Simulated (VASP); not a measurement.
Wanted: the native input for a VASP 6.6.1 run.

```yaml
Task: single point
Functional: RPBE
Potentials_or_basis: VASP PAW PBE potentials, release 64 (Bi_d, O)
Cutoff: 600 eV
k_mesh: 8 × 8 × 8
Occupations: fermi-dirac, width 0.05 eV
Spin: no spin polarisation
Dipole_correction: no
Further_INCAR_settings: ALGO = Normal; EDIFF = 1e-06; NBANDS = 18
```

The structure of BiO lies in POSCAR:

```
BiO
1.0
    2.0109201672      1.1610052999      3.1959202266
   -2.0109201672      1.1610052999      3.1959202266
    0.0000000000     -2.3220105997      3.1959202266
Bi O
1 1
Direct
    0.0094414395      0.0094414395      0.0094414395
    0.2655585605      0.2655585605      0.2655585605
```

These files were run (other wordings do the same):

INCAR

```
ALGO = Normal
EDIFF = 1E-6
ENCUT = 600
GGA = RP
GGA_COMPAT = False
ISIF = 2
ISMEAR = -1
LASPH = True
LCHARG = False
LREAL = False
LWAVE = False
NBANDS = 18
NELM = 120
PREC = Accurate
SIGMA = 0.05
```

KPOINTS

```
k-points
0
Gamma
  8 8 8
```

Potentials or basis: VASP PAW PBE potentials, release 64 (Bi_d, O).

The run is started by

```sh
$ cat potpaw_PBE.64/Bi_d/POTCAR potpaw_PBE.64/O/POTCAR > POTCAR
$ mpirun -np 1 vasp_std > vasp.out
```

Results of the run:

```yaml
Pressure: -0.1 GPa
```

Caveat: the PAW data sets were made with another functional, which shifts forces and pressure a little; an odd number of electrons without spin polarisation forces a metal; a magnetic or distorted state may lie lower.

It took 77 s on 1 thread of Intel Xeon 8259CL, on a shared host, peak memory 0.21 GiB.
